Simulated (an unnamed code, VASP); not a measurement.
Na: VASP beside the unnamed code

Contents of INCAR:

```
PREC = Accurate ; ENCUT = 520
EDIFF = 1E-6 ; ISMEAR = -1
SIGMA = 0.1 ; LREAL = F
LASPH = T ; NELM = 100
ALGO = Normal ; ISIF = 2
LWAVE = F ; LCHARG = T
LELF = T ; LVHAR = T
NBANDS = 22
```

File KPOINTS:

```
regular mesh
0
Gamma
  11 11 3
```

POSCAR

```
Na
1.0
    3.7191553576      0.0000000000      0.0000000000
   -1.8595776788      3.2208830203      0.0000000000
    0.0000000000      0.0000000000     12.0730626190
Na
4
Direct
    0.0000000000      0.0000000000      0.0000000000
    0.0000000000      0.0000000000      0.5000000000
    0.3333333333      0.6666666667      0.2500000000
    0.6666666667      0.3333333333      0.7500000000
```

Input for the unnamed code:

```yaml
crystal:
  lattice:
    - [3.7191553576, 0.0, 0.0]
    - [-1.8595776788, 3.2208830203, 0.0]
    - [0.0, 0.0, 12.073062619]
  atoms:
    - { symbol: Na, position: [0.0, 0.0, 0.0] }
    - { symbol: Na, position: [0.0, 0.0, 0.5] }
    - { symbol: Na, position: [0.3333333333, 0.6666666667, 0.25] }
    - { symbol: Na, position: [0.6666666667, 0.3333333333, 0.75] }
hamiltonian:
  xc: lda
  pseudopotentials:
    kind: paw
    paw:
      Na: "pseudopotentials/Na.paw"
basis:
  ecutwfc: 420
  fft_grid_basis: typed
kpoints:
  mp_grid: { grid: [11, 11, 3], shift: [0, 0, 0] }
magnetization:
  spin_polarized: false
scf:
  occupations: { method: fermi_dirac, width: 0.1 }
  lower_state_search: "off"
output:
  stress: true
  write_density: true
  write_potential: true
  elf: true
  volumetric_format: npy
```

Alike in both runs: task single point; functional LDA; k mesh 11 × 11 × 3; occupations fermi-dirac, width 0.1 eV; no spin polarisation.

```csv
,VASP,unnamed code
version,VASP 6.6.1,unnamed code
potentials or method,"VASP PAW LDA potentials, release 64 (Na_pv)","plane waves (420 eV) with PAW, scalar-relativistic"
plane-wave cutoff (eV),520,420
valence electrons in the cell,28,36
```

|  | VASP | unnamed code | unnamed code less VASP |
| --- | --- | --- | --- |
| pressure (GPa) | -0.6 | -0.6 | -0.01 |
| traceless stress, the component that is largest in VASP (GPa) | 0.15 | 0.15 | 0.000 |

The unnamed code warns that its potentials were made for another functional, while VASP's fit it. LDA's correlation is that of Perdew and Zunger in VASP and of Perdew and Wang (1992) in the unnamed code. VASP's potentials hold 28 valence electrons a cell and the unnamed code's 36, so a difference there can come from the potentials and not from the codes.

Run times:

- unnamed code: 2.6 s of wall time on 2 threads of an Arm Neoverse V2.

Each run was timed once on a shared host, so it is rough. A run may also have computed things that aren't shown. The unnamed code was a development build. These times show the scale of the cost.
